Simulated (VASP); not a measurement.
Wanted: the native input for a VASP 6.6.1 run.

```yaml
Task: relaxation of cell and atoms
Functional: PBE
Potentials_or_basis: VASP PAW PBE potentials, release 64 (Rb_sv, Zr_sv, O)
Cutoff: 600 eV
k_mesh: 6 × 6 × 4
Occupations: gaussian, width 0.1 eV
Spin: no spin polarisation
Dipole_correction: no
Further_INCAR_settings: ALGO = Normal; EDIFF = 1e-07; IBRION = 2; EDIFFG = -0.04; NSW = 90; ISIF = 3
```

The structure of RbZrO2 lies in POSCAR:

```
RbZrO2
1.0
    3.2482581200      0.0000000000      0.0000000000
   -1.6241290600      2.8130740500      0.0000000000
    0.0000000000      0.0000000000      5.4313953000
Rb Zr O
1 1 2
Direct
    0.0000000000      0.0000000000      0.5000000000
    0.0000000000      0.0000000000      0.0000000000
    0.3333333300      0.6666666700      0.1900883000
    0.6666666700      0.3333333300      0.8099117000
```

These files were run (other wordings do the same):

INCAR

```
PREC = Accurate
ENCUT = 600
EDIFF = 1E-7
ISMEAR = 0
SIGMA = 0.1
LREAL = F
LASPH = T
NELM = 120
ALGO = Normal
ISIF = 3
LWAVE = F
LCHARG = F
GGA = PE
IBRION = 2
NSW = 90
EDIFFG = -0.04
GGA_COMPAT = F
NELMIN = 4
```

KPOINTS

```
Automatic mesh
0
Gamma
  6 6 4
```

Potentials or basis: VASP PAW PBE potentials, release 64 (Rb_sv, Zr_sv, O).

Command:

```sh
$ cat potpaw_PBE.64/Rb_sv/POTCAR potpaw_PBE.64/Zr_sv/POTCAR potpaw_PBE.64/O/POTCAR > POTCAR
$ mpirun -np 1 vasp_std > vasp.out
```

Results of the run:

```json
{
  "Relaxed volume": "15.69 Å³/atom",
  "Relaxed cell": "a = 3.276 Å, b = 3.276 Å, c = 6.750 Å, α = 90.00°, β = 90.00°, γ = 120.00°",
  "Space group after relaxing (to 0.1 Å)": "P-3m1 (No. 164)",
  "Energy gained by relaxing": "552.5 meV/atom",
  "Ionic steps": "9",
  "Pressure after relaxing": "-0.1 GPa",
  "Largest force after relaxing": "0.040 eV/Å",
  "Band gap on the k mesh": "zero (an odd number of electrons rules out a gap without spin polarisation)"
}
```

Caveat: the k points lie up to 0.37 Å⁻¹ apart in the final cell, too coarse for converged energies and pressures of a metal; the volume moved by over 15 % at a fixed basis, so the end points are rough; an odd number of electrons without spin polarisation forces a metal; a magnetic or distorted state may lie lower.

It took 5 min on 1 thread of Intel(R) Xeon(R) Processor (Emerald Rapids) (shared host), peak memory 0.22 GiB.
